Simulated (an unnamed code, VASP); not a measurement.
# SiO2: VASP beside the unnamed code

```xyz
6
Lattice="4.1302 0.0000 0.0000 0.0000 4.1302 0.0000 0.0000 0.0000 2.9168" Properties=species:S:1:pos:R:3 pbc="T T T"
Si    2.0651    2.0651    1.4584
Si    0.0000    0.0000    0.0000
O     2.8681    2.8681    0.0000
O     0.8030    3.3272    1.4584
O     1.2621    1.2621    0.0000
O     3.3272    0.8030    1.4584
```

Alike in both runs: task single point; functional LDA; k mesh 6 × 6 × 8; occupations gaussian, width 0.05 eV; no spin polarisation.

|  | VASP | unnamed code |
| --- | --- | --- |
| version | VASP 6.6.1 | unnamed code |
| potentials or method | VASP PAW LDA potentials, release 64 (Si, O), cutoff 520 eV | scalar-relativistic, plane waves, PAW |
| valence electrons in the cell | 32 | 32 |

|  | VASP | unnamed code | unnamed code less VASP |
| --- | --- | --- | --- |
| gap on the k mesh at the Fermi level (eV) | 4.06 | 4.06 | 0.000 |
| least direct gap on the mesh (eV) | 4.06 | 4.06 | 0.000 |
| pressure (GPa) | -23.6 | -24.5 | -0.86 |
| traceless stress, the component that is largest in VASP (GPa) | -25.44 | -25.60 | -0.158 |
| rms of the force components (eV/Å) | 0.138 | 0.141 | +0.0027 |

LDA's correlation is that of Perdew and Zunger in VASP and of Perdew and Wang (1992) in the unnamed code. Atom by atom the forces differ by 0.003 eV/Å (rms over components).

Time and hardware:

- unnamed code: 4.4 s of wall time on 2 threads of an Arm Neoverse N1, started by `dft run input.yaml --threads 2 --pin off --max-ram 4096MiB --backend cpu --events-out ev --progress --plain --runs-dir out`.

Each time is that of a single run on a host shared with other jobs, which can slow it. A time includes anything else that the run computed. The unnamed code was a development build. These times show the scale of the cost.
